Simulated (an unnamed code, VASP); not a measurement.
Two plane-wave programs on TaN

File INCAR:

```
SYSTEM = TaN
PREC = Accurate ; ENCUT = 520
EDIFF = 1E-6 ; ISMEAR = 0
SIGMA = 0.15 ; LREAL = .FALSE.
LASPH = .TRUE. ; NELM = 60
ALGO = Normal ; ISIF = 2
LWAVE = .FALSE. ; LCHARG = .TRUE.
GGA = PS ; LELF = .TRUE.
LVHAR = .TRUE. ; NBANDS = 24
```

Contents of KPOINTS:

```
Automatic mesh
0
G
  14 14 10
  0 0 0
```

POSCAR

```
TaN
1.0
    0.0000000000     -2.1874436362     -2.1874436362
    0.0000000000      2.1874436362     -2.1874436362
    4.3748872723      0.0000000000      0.0000000000
Ta N
2 2
Direct
    0.5237167902      0.4762832098     -0.0139207852
   -0.0237167902      0.0237167902      0.5139207852
    0.4739421857      0.5260578143      0.4701706600
    0.0260578143     -0.0260578143      0.0298293400
```

Input for the unnamed code:

```yaml
crystal:
  lattice:
    - [0.0, -2.1874436362, -2.1874436362]
    - [0.0, 2.1874436362, -2.1874436362]
    - [4.3748872723, 0.0, 0.0]
  atoms:
    - { symbol: Ta, position: [0.5237167902, 0.4762832098, -0.0139207852] }
    - { symbol: Ta, position: [-0.0237167902, 0.0237167902, 0.5139207852] }
    - { symbol: "N", position: [0.4739421857, 0.5260578143, 0.47017066] }
    - { symbol: "N", position: [0.0260578143, -0.0260578143, 0.02982934] }
basis:
  ecutwfc: 520.0
kpoints:
  mp_grid: { grid: [14, 14, 10] }
hamiltonian:
  xc: pbesol
  pseudopotentials: { kind: paw, paw: { folder: soft_1 } }
scf:
  occupations: { method: gaussian, width: 0.15 }
output:
  forces: true
  stress: true
  eigenvalues: true
```

Change from the starting cell: mode 1 frozen in at -0.131 Å and mode 2 at -0.114 Å (largest displacements).

Alike in both runs: task single point; functional PBEsol; k mesh 14 × 14 × 10; occupations gaussian, width 0.15 eV; no spin polarisation.

|  | VASP | unnamed code |
| --- | --- | --- |
| version | VASP 6.6.1 | unnamed code |
| potentials or method | VASP PAW PBE potentials, release 64 (Ta_pv, N) | scalar-relativistic, plane waves, PAW |
| plane-wave cutoff (eV) | 520 | 520 |
| valence electrons in the cell | 32 | 36 |

```csv
,VASP,unnamed code,unnamed code less VASP
gap on the k mesh at the Fermi level (eV),none,none,-
pressure (GPa),1.4,0.2,-1.21
"traceless stress, the component that is largest in VASP (GPa)",-6.01,-5.91,+0.101
rms of the force components (eV/Å),0.507,0.496,-0.0108
```

VASP's potentials were made for PBE, not for PBEsol, and the unnamed code warns of the same on its side. Atom by atom the forces differ by 0.013 eV/Å (rms over components). A gap of «none» marks a metal or a gap that the smearing closes. VASP's potentials hold 32 valence electrons a cell and the unnamed code's 36, so a difference there can come from the potentials and not from the codes.

Neither program's run includes spin-orbit coupling.

How long it took:

|  | unnamed code | VASP |
| --- | --- | --- |
| wall time | 32 s | not given |
| run on | 2 threads | 1 core |
| processor | Intel Xeon at 2.5 GHz (Skylake/Cascade Lake) | Intel Xeon 8259CL |
| launch command | `dft run input.yaml --threads 2 --pin off --max-ram 4096MiB --backend cpu --events-out ev --progress --plain --runs-dir out` | `mpirun -np 1 vasp_std > vasp.out` |

Each run was timed once on a shared host, so it is rough. A run may also have computed things that aren't shown. The unnamed code was a development build.
